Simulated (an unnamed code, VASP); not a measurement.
# One calculation of BN, two programs

Contents of INCAR:

```
SYSTEM = BN
PREC = Accurate ; ENCUT = 600
EDIFF = 1E-6 ; ISMEAR = -1
SIGMA = 0.01 ; LREAL = Auto
LASPH = .True. ; NELM = 120
ALGO = Normal ; ISIF = 2
LWAVE = .False. ; LCHARG = .False.
GGA = PE ; NBANDS = 86
GGA_COMPAT = .False.
```

The input KPOINTS:

```
Automatic mesh
0
Gamma
  1 1 1
  0 0 0
```

File POSCAR:

```
BN
1.0
   -3.6241103800      3.6241103800     -3.6241103800
    3.6241103800      3.6241103800      3.6241103800
    3.6241103800     -3.6241103800     -3.6241103800
B N
16 16
Direct
    0.0000000000      0.0000000000      0.0000000000
    0.0000000000      0.2500000000      0.7500000000
    0.0000000000      0.5000000000      0.5000000000
    0.0000000000      0.7500000000      0.2500000000
    0.2500000000      0.0000000000      0.7500000000
    0.2500000000      0.2500000000      0.5000000000
    0.2500000000      0.5000000000      0.2500000000
    0.2500000000      0.7500000000      0.0000000000
    0.5000000000      0.0000000000      0.5000000000
    0.5000000000      0.2500000000      0.2500000000
    0.5000000000      0.5000000000      0.0000000000
    0.5000000000      0.7500000000      0.7500000000
    0.7500000000      0.0000000000      0.2500000000
    0.7500000000      0.2500000000      0.0000000000
    0.7500000000      0.5000000000      0.7500000000
    0.7500000000      0.7500000000      0.5000000000
    0.0000000000      0.0000000000      0.2500000000
    0.0000000000      0.2500000000      0.0000000000
    0.0000000000      0.5000000000      0.7500000000
    0.0000000000      0.7500000000      0.5000000000
    0.2500000000      0.0000000000      0.0000000000
    0.2500000000      0.2500000000      0.7500000000
    0.2500000000      0.5000000000      0.5000000000
    0.2500000000      0.7500000000      0.2500000000
    0.5000000000      0.0000000000      0.7500000000
    0.5000000000      0.2500000000      0.5000000000
    0.5000000000      0.5000000000      0.2500000000
    0.5000000000      0.7500000000      0.0000000000
    0.7500000000      0.0000000000      0.5000000000
    0.7500000000      0.2500000000      0.2500000000
    0.7500000000      0.5000000000      0.0000000000
    0.7500000000      0.7500000000      0.7500000000
```

Input for the unnamed code:

```yaml
crystal:
  lattice:
    - [-3.62411038, 3.62411038, -3.62411038]
    - [3.62411038, 3.62411038, 3.62411038]
    - [3.62411038, -3.62411038, -3.62411038]
  atoms:
    - { symbol: B, position: [0.0, 0.0, 0.0] }
    - { symbol: B, position: [0.0, 0.25, 0.75] }
    - { symbol: B, position: [0.0, 0.5, 0.5] }
    - { symbol: B, position: [0.0, 0.75, 0.25] }
    - { symbol: B, position: [0.25, 0.0, 0.75] }
    - { symbol: B, position: [0.25, 0.25, 0.5] }
    - { symbol: B, position: [0.25, 0.5, 0.25] }
    - { symbol: B, position: [0.25, 0.75, 0.0] }
    - { symbol: B, position: [0.5, 0.0, 0.5] }
    - { symbol: B, position: [0.5, 0.25, 0.25] }
    - { symbol: B, position: [0.5, 0.5, 0.0] }
    - { symbol: B, position: [0.5, 0.75, 0.75] }
    - { symbol: B, position: [0.75, 0.0, 0.25] }
    - { symbol: B, position: [0.75, 0.25, 0.0] }
    - { symbol: B, position: [0.75, 0.5, 0.75] }
    - { symbol: B, position: [0.75, 0.75, 0.5] }
    - { symbol: "N", position: [0.0, 0.0, 0.25] }
    - { symbol: "N", position: [0.0, 0.25, 0.0] }
    - { symbol: "N", position: [0.0, 0.5, 0.75] }
    - { symbol: "N", position: [0.0, 0.75, 0.5] }
    - { symbol: "N", position: [0.25, 0.0, 0.0] }
    - { symbol: "N", position: [0.25, 0.25, 0.75] }
    - { symbol: "N", position: [0.25, 0.5, 0.5] }
    - { symbol: "N", position: [0.25, 0.75, 0.25] }
    - { symbol: "N", position: [0.5, 0.0, 0.75] }
    - { symbol: "N", position: [0.5, 0.25, 0.5] }
    - { symbol: "N", position: [0.5, 0.5, 0.25] }
    - { symbol: "N", position: [0.5, 0.75, 0.0] }
    - { symbol: "N", position: [0.75, 0.0, 0.5] }
    - { symbol: "N", position: [0.75, 0.25, 0.25] }
    - { symbol: "N", position: [0.75, 0.5, 0.0] }
    - { symbol: "N", position: [0.75, 0.75, 0.75] }
basis:
  ecutwfc: 420.0
  ecutrho_ratio: 4
  xc_grid: 2
  fft_grid_basis: typed
  precision: f64
kpoints:
  mp_grid: { grid: [1, 1, 1] }
hamiltonian:
  pseudopotentials: { kind: paw, paw: { folder: soft_1 } }
scf:
  max_iter: 80
  self_checks: high
  occupations: { method: fermi_dirac, width: 0.01 }
output:
  forces: true
checkpoint:
  write: "../host.s2.run"
  compress: false
  write_wavefunctions: true
  write_every: 100000
```

Alike in both runs: task single point; functional PBE; k mesh 1 × 1 × 1; occupations fermi-dirac, width 0.01 eV; no spin polarisation.

|  | VASP | unnamed code |
| --- | --- | --- |
| version | VASP 6.6.1 | unnamed code |
| potentials or method | VASP PAW PBE potentials, release 64 (B, N) | plane-wave PAW DFT |
| plane-wave cutoff (eV) | 600 | 420 |
| valence electrons in the cell | 128 | 128 |

|  | VASP | unnamed code | unnamed code less VASP |
| --- | --- | --- | --- |
| gap on the k mesh at the Fermi level (eV) | 4.40 | 4.41 | +0.007 |

With one functional, cell and mesh, what is left measures potentials, basis and numerics.

The k mesh is coarse, so the values compare programs but aren't converged.

Run times:

|  | unnamed code | VASP |
| --- | --- | --- |
| wall time | 0.5 s | not given |
| run on | 8 threads | 1 core |
| processor | Intel Xeon 6975P-C (Granite Rapids) | Intel Xeon Platinum 8375C (Ice Lake) |
| launch command | `dft run input.yaml --threads 8 --pin off --max-ram 19783MiB --backend cpu --events-out ev --progress --plain --runs-dir out` | `mpirun -np 1 vasp_gam > vasp.out` |

Each time is that of a single run on a host shared with other jobs, which can slow it. A time includes anything else that the run computed. The unnamed code was a development build.
